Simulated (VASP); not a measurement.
## BN: elastic constants with PBE

Crystal: BN.

```xyz
2
Lattice="0.0000 1.8075 1.8075 1.8075 0.0000 1.8075 1.8075 1.8075 0.0000" Properties=species:S:1:pos:R:3 pbc="T T T"
B     0.0000    0.0000    0.0000
N     0.9038    0.9038    0.9038
```

* Program: VASP 6.6.1
* Task: elastic constants
* Functional: PBE
* Potentials or basis: VASP PAW PBE potentials, release 64 (B, N)
* Cutoff: 600 eV
* k mesh: 11 × 11 × 11
* Occupations: fermi-dirac, width 0.05 eV
* Spin: no spin polarisation
* Dipole correction: no
* Ions in elastic constants: relaxed
* Further INCAR settings: ALGO = Normal; EDIFF = 1e-08; NBANDS = 11; IBRION = 6; POTIM = 0.015; NSW = 1; ISIF = 3

```
Elastic constants C11, C12, C44                         : 794, 180, 452 GPa
Voigt bulk modulus                                      : 384 GPa
Highest phonon frequency at Γ, LO-TO splitting left out : 1040 cm⁻¹
```

Phonon frequencies in cm⁻¹ (negative: imaginary):
```
              q point           frequencies
(0.000, 0.000, 0.000)  0 0 0 1040 1040 1040
```

Elastic tensor in Voigt notation (GPa, in the Cartesian axes of the cell as first typed):
```
794 180 180   0   0   0
180 794 180   0   0   0
180 180 794   0   0   0
  0   0   0 452   0   0
  0   0   0   0 452   0
  0   0   0   0   0 452
```

Clamped-ion elastic tensor (GPa):
```
794 180 180   0   0   0
180 794 180   0   0   0
180 180 794   0   0   0
  0   0   0 454   0   0
  0   0   0   0 454   0
  0   0   0   0   0 454
```

Wall time 4.2 min on 1 thread of Intel(R) Xeon(R) Platinum 8259CL CPU @ 2.50GHz (Skylake/Cascade Lake), with other jobs on the host, peak memory 0.21 GiB.

On the elastic constants: the cell is under a pressure of 3.0 GPa, the mean of the first three numbers on the first "in kB" line of OUTCAR. By convention, VASP's IBRION = 6 tables give the curvature of the energy in logarithmic strain, while the moduli and stability follow from the slopes of stress against strain. In a stressed cell the two differ by the pressure in the nine constants of the upper-left block (C11, C12, …, C33). So 3.0 GPa was added to those nine, and the others, such as C44, are unchanged. That makes C11 794 GPa in place of 791, and the Voigt bulk modulus 384 GPa in place of 381.

Caveat: the cell is under stress, which shifts elastic constants.
